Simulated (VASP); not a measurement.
# I (Immm) in VASP: single point with LDA

Aim: the single point of I with LDA.

All numbers are computed with VASP 6.6.1; they aren't measurements. Logs are shortened: lines on timing, memory, paths and dates and some standing lists are left out, and cuts for length are marked.

### Step 1. The cell of the first run

The structure is orthorhombic, space group Immm (No. 71). The conventional cell has a = 2.921 Å, b = 2.997 Å, c = 5.055 Å, α = 90.00°, β = 90.00°, γ = 90.00°. I (site symmetry mmm) has 12 I at 2.92 to 3.28 Å within 3.8 Å.

### Step 2. Single point, LDA

Input file INCAR:

```
SYSTEM = I
  ALGO = Normal
  EDIFF = 1E-6
  ENCUT = 500
  GGA = CA
  GGA_COMPAT = .False.
  ISIF = 2
  ISMEAR = 0
  LASPH = .True.
  LCHARG = .False.
  LREAL = .False.
  LWAVE = .False.
  NBANDS = 10
  NELM = 120
  PREC = Accurate
  SIGMA = 0.1
```

Input file KPOINTS:

```
k-points
0
Gamma
  10 10 10
  0 0 0
```

Input file POSCAR:

```
I
1.0
   -1.4604801459      1.4985119933      2.5277372127
    1.4604801459     -1.4985119933      2.5277372127
    1.4604801459      1.4985119933     -2.5277372127
I
1
Direct
    0.0000000000      0.0000000000      0.0000000000
```

Potentials or basis: VASP PAW LDA potentials, release 64 (I).

Launch:

```
$ cat potpaw_LDA.64/I/POTCAR > POTCAR
$ mpirun -np 1 vasp_std > vasp.out
```

OUTCAR:

```text
SYSTEM = I
   EDIFF = 1E-6
   ENCUT = 500
   GGA = CA
   ISIF = 2
   ISMEAR = 0
   LASPH = .True.
   LREAL = .False.
   NELM = 120
   PREC = Accurate

 ion  position               nearest neighbor table
   1  0.000  0.000  0.000-

  LATTYP: Found a body centered orthorhombic cell.
 ALAT       =     2.9209602918
 B/A-ratio  =     1.0260406466
 C/A-ratio  =     1.7307576688

  Lattice vectors:

 A1 = (  -1.4604801459,   1.4985119933,   2.5277372127)
 A2 = (   1.4604801459,  -1.4985119933,   2.5277372127)
 A3 = (   1.4604801459,   1.4985119933,  -2.5277372127)

Analysis of symmetry for initial positions (statically):
=====================================================================
 Subroutine PRICEL returns:
 Original cell was already a primitive cell.

 Routine SETGRP: Setting up the symmetry group for a
 body centered orthorhombic supercell.

 Subroutine GETGRP returns: Found  8 space group operations
 (whereof  8 operations were pure point group operations)
 out of a pool of  8 trial point group operations.

The static configuration has the point symmetry D_2h.

Analysis of symmetry for dynamics (positions and initial velocities):
=====================================================================
 Subroutine PRICEL returns:
 Original cell was already a primitive cell.

 Routine SETGRP: Setting up the symmetry group for a
 body centered orthorhombic supercell.

 Subroutine GETGRP returns: Found  8 space group operations
 (whereof  8 operations were pure point group operations)
 out of a pool of  8 trial point group operations.

The dynamic configuration has the point symmetry D_2h.

 Subroutine INISYM returns: Found  8 space group operations
 (whereof  8 operations are pure point group operations),
 and found     1 'primitive' translations

----------------------------------------------------------------------------------------

                                     Primitive cell

  volume of cell :      22.1283

  direct lattice vectors                    reciprocal lattice vectors
    -1.460480146  1.498511993  2.527737213     0.000000000  0.333664330  0.197805372
     1.460480146 -1.498511993  2.527737213     0.342353165  0.000000000  0.197805372
     1.460480146  1.498511993 -2.527737213     0.342353165  0.333664330  0.000000000

  length of vectors
     3.281462459  3.281462459  3.281462459     0.387890255  0.395389244  0.478056037

  position of ions in fractional coordinates (direct lattice)
     0.000000000  0.000000000  0.000000000

  ion indices of the primitive-cell ions
   primitive index   ion index
                 1           1

----------------------------------------------------------------------------------------

 KPOINTS: k-points

Automatic generation of k-mesh.
 Grid dimensions read from file:
 generate k-points for:   10   10   10

 Generating k-lattice:

  Cartesian coordinates                     Fractional coordinates (reciprocal lattice)
     0.000000000  0.033366433  0.019780537     0.100000000  0.000000000  0.000000000
     0.034235316  0.000000000  0.019780537     0.000000000  0.100000000 -0.000000000
     0.034235316  0.033366433  0.000000000     0.000000000 -0.000000000  0.100000000

  Length of vectors
     0.038789026  0.039538924  0.047805604

  Shift w.r.t. Gamma in fractional coordinates (k-lattice)
     0.000000000  0.000000000  0.000000000

 Subroutine IBZKPT returns following result:
 ===========================================

 Found    171 irreducible k-points:

 Following reciprocal coordinates:
            Coordinates               Weight
  0.000000  0.000000  0.000000      1.000000
  0.100000 -0.000000  0.000000      4.000000
  0.200000 -0.000000  0.000000      4.000000
  0.300000 -0.000000  0.000000      4.000000
  0.400000 -0.000000  0.000000      4.000000
  0.500000  0.000000  0.000000      2.000000
[... 16 lines left out ...]
 -0.400000  0.200000  0.000000      8.000000
 -0.300000  0.200000 -0.000000      8.000000
 [... further k-points ...]
   k-points           NKPTS =    171   k-points in BZ     NKDIM =    171   number of bands    NBANDS=     10
   number of dos      NEDOS =    301   number of ions     NIONS =      1
   total plane-waves  NPLWV =  13824
   dimension x,y,z NGX =    24 NGY =   24 NGZ =   24
   dimension x,y,z NGXF=    48 NGYF=   48 NGZF=   48
   ions per type =               1
   NGX,Y,Z   is equivalent  to a cutoff of  12.16, 12.16, 12.16 a.u.
   NGXF,Y,Z  is equivalent  to a cutoff of  24.32, 24.32, 24.32 a.u.
 SYSTEM =  I
   PREC   = accura    normal or accurate (medium, high low for compatibility)
   ISTART =      0    job   : 0-new  1-cont  2-samecut
   ICHARG =      2    charge: 1-file 2-atom 10-const
   ISPIN  =      1    spin polarized calculation?
   LNONCOLLINEAR =      F non collinear calculations
   LSORBIT =      F    spin-orbit coupling
   LASPH  =      T    aspherical Exc in radial PAW
   ENCUT  =  500.0 eV  36.75 Ry    6.06 a.u.   5.98  5.98  5.98*2*pi/ulx,y,z
   NELM   =    120;   NELMIN=  2; NELMDL= -5     # of ELM steps
   EDIFF  = 0.1E-05   stopping-criterion for ELM
   LREAL  =      F    real-space projection
   EDIFFG = 0.1E-04   stopping-criterion for IOM
   NSW    =      0    number of steps for IOM
   IBRION =     -1    ionic relax: 0-MD 1-quasi-New 2-CG
   NFREE  =      0    steps in history (QN), initial steepest desc. (CG)
   ISIF   =      2    stress and relaxation
   ISYM   =      2    0-nonsym 1-usesym 2-fastsym
   POTIM  = 0.5000    time-step for ionic-motion
   TEBEG  =    0.0;   TEEND  =   0.0 temperature during run
   PSTRESS=    0.0 pullay stress
   NELECT =       7.0000    total number of electrons
   NUPDOWN=      -1.0000    fix difference up-down
   EMIN   =  10.00;   EMAX   =-10.00  energy-range for DOS
   EFERMI =   0.00;   METHOD = LEGACY
   ISMEAR =     0;   SIGMA  =   0.10  broadening in eV -4-tet -1-fermi 0-gaus
   EFERMI_NEDOS =   21; number of points for ismear=-14 and -15
   IALGO  =     38    algorithm
   IMIX   =      4    mixing-type and parameters
     AMIX     =   0.40;   BMIX     =  1.00
     AMIX_MAG =   1.60;   BMIX_MAG =  1.00
  volume/ion in A,a.u.               =      22.13       149.33
  Fermi-wavevector in a.u.,A,eV,Ry     =   1.115471  2.107934 16.929394  1.244275
  Thomas-Fermi vector in A             =   2.252076
   LORBIT       =      0    0 simple, 1 ext, 2 COOP (PROOUT), +10 PAW based schemes
   GGA     = CA    functional components
   LHFCALC =     F    Hartree Fock is set to
   AEXX    =    0.0000 exact exchange contribution
   IVDW    =     0    specifies the selected vdW correction
   LEPSILON=     F    determine dielectric tensor
   LRPA    =     F    only Hartree local field effects (RPA)
 non-spin polarized calculation
 Gauss-broadening in eV      SIGMA  =   0.10
  energy-cutoff  :      500.00
  volume of cell :       22.13
 maximum number of plane-waves:       578
   NGX = 11   NGY = 11   NGZ = 11

 number of electron       7.0000000 magnetization

 Free energy of the ion-electron system (eV)
  ---------------------------------------------------
  ext. energy  EPLUGINS =         0.00000000
  ---------------------------------------------------
  free energy    TOTEN  =        -1.14456756 eV

  energy without entropy =       -1.14353658  energy(sigma->0) =       -1.14405207

 E-fermi :  11.6783     XC(G=0): -11.4315

 val. band max:       11.6290934130   @ k =  -0.3000   0.4000   0.2000
 cond. band min:      11.7045133018   @ k =   0.2000   0.2000   0.0000
 fundamental gap:      0.0754198888
 Fermi energy:        11.6782663782

 k-point     1 :       0.0000    0.0000    0.0000
  band No.  band energies     occupation
      1      -5.9823      2.00000
      2      13.3762      0.00000
      3      13.7612      0.00000
      4      14.4302      0.00000
      5      20.0526      0.00000
      6      21.8374      0.00000
      7      21.8540      0.00000
      8      22.3763      0.00000
      9      22.6124      0.00000
     10      23.2264      0.00000

 k-point     2 :       0.1000   -0.0000    0.0000
  band No.  band energies     occupation
      1      -5.7751      2.00000
      2      12.1273      0.00000
      3      13.0825      0.00000
      4      14.3951      0.00000
      5      20.0160      0.00000
      6      20.6484      0.00000
      7      22.2041      0.00000
      8      22.9374      0.00000
      9      23.3330      0.00000
     10      24.2359      0.00000

 k-point     3 :       0.2000   -0.0000    0.0000
  band No.  band energies     occupation
      1      -5.1655      2.00000
      2       9.2380      2.00000
      3      12.2340      0.00000
      4      14.3229      0.00000
      5      18.5539      0.00000
      6      20.6875      0.00000
      7      23.4659      0.00000
      8      23.7013      0.00000
      9      24.9573      0.00000
     10      26.0217      0.00000

 k-point     4 :       0.3000   -0.0000    0.0000
  band No.  band energies     occupation
      1      -4.2061      2.00000
      2       6.3384      2.00000
      3      11.4092      1.99986
      4      14.2700      0.00000
      5      17.5289      0.00000
      6      20.6494      0.00000
      7      23.5611      0.00000
      8      24.1526      0.00000
      9      25.5697      0.00000
     10      26.2436      0.00000
[... 222 lines left out ...]
 k-point    22 :       0.5000    0.2000    0.0000
  band No.  band energies     occupation
      1      -1.9056      2.00000
      2       3.9762      2.00000
      3       9.5845      2.00000
      4      10.5515      2.00000
      5      16.8876      0.00000
      6      19.6124      0.00000
      7      22.6474      0.00000
      8      25.9422      0.00000
      9      28.7611      0.00000
     10      29.4194      0.00000

 k-point    23 :      -0.4000    0.2000    0.0000
  band No.  band energies     occupation
      1      -2.8655      2.00000
      2       5.6550      2.00000
      3      10.1925      2.00000
      4      10.8103      2.00000
      5      17.1018      0.00000
      6      19.2900      0.00000
      7      21.1095      0.00000
      8      26.4151      0.00000
      9      28.2939      0.00000
     10      29.4958      0.00000

 k-point    24 :      -0.3000    0.2000   -0.0000
  band No.  band energies     occupation
      1      -3.9215      2.00000
      2       8.0925      2.00000
      3      10.7916      2.00000
      4      11.2382      2.00000
      5      17.4545      0.00000
      6      18.8450      0.00000
      7      21.3587      0.00000
      8      25.1620      0.00000
      9      26.6215      0.00000
     10      29.9632      0.00000

 [... further k-points ...]

------------------------ aborting loop because EDIFF is reached ----------------------------------------

  FORCE on cell =-STRESS in cart. coord.  units (eV):
  Direction    XX          YY          ZZ          XY          YZ          ZX
  --------------------------------------------------------------------------------------
  -------------------------------------------------------------------------------------
  Total        4.4539531      4.4349600      4.3898621      0.0000000      0.0000000      0.0000000
  in kB      322.4841925    321.1090132    317.8437400      0.0000000      0.0000000      0.0000000
  external PRESSURE =     320.4789819 kB  Pullay stress =       0.0000000 kB

 VOLUME and BASIS-vectors are now :
 -----------------------------------------------------------------------------
  energy-cutoff  :      500.00
  volume of cell :       22.13
      direct lattice vectors                 reciprocal lattice vectors
    -1.460480146  1.498511993  2.527737213     0.000000000  0.333664330  0.197805372
     1.460480146 -1.498511993  2.527737213     0.342353165  0.000000000  0.197805372
     1.460480146  1.498511993 -2.527737213     0.342353165  0.333664330  0.000000000

 POSITION                                       TOTAL-FORCE (eV/Angst)
 -----------------------------------------------------------------------------------
      0.00000      0.00000      0.00000         0.000000      0.000000      0.000000
 -----------------------------------------------------------------------------------
    total drift:                                0.000000     -0.000000      0.000000

  FREE ENERGIE OF THE ION-ELECTRON SYSTEM (eV)
  ---------------------------------------------------
  free  energy   TOTEN  =        -1.1445675585 eV

  energy  without entropy=       -1.1435365781  energy(sigma->0) =       -1.14405207
```

Run time: 12 s. Hardware: 1 thread of Intel Xeon (Emerald Rapids), shared host; peak memory 0.15 GiB.

Results:

| Property | Result |
| --- | --- |
| Free energy | -1.1446 eV |
| Pressure | 32.0 GPa |
| Band gap on the k mesh | zero (an odd number of electrons rules out a gap without spin polarisation) |

Caveat: the cell stands under pressure; spin-orbit coupling is left out, which moves the levels of the heavy elements; an odd number of electrons without spin polarisation forces a metal; a magnetic or distorted state may lie lower.

The gap in the log of VASP goes by the Fermi energy; the results here count the filled bands.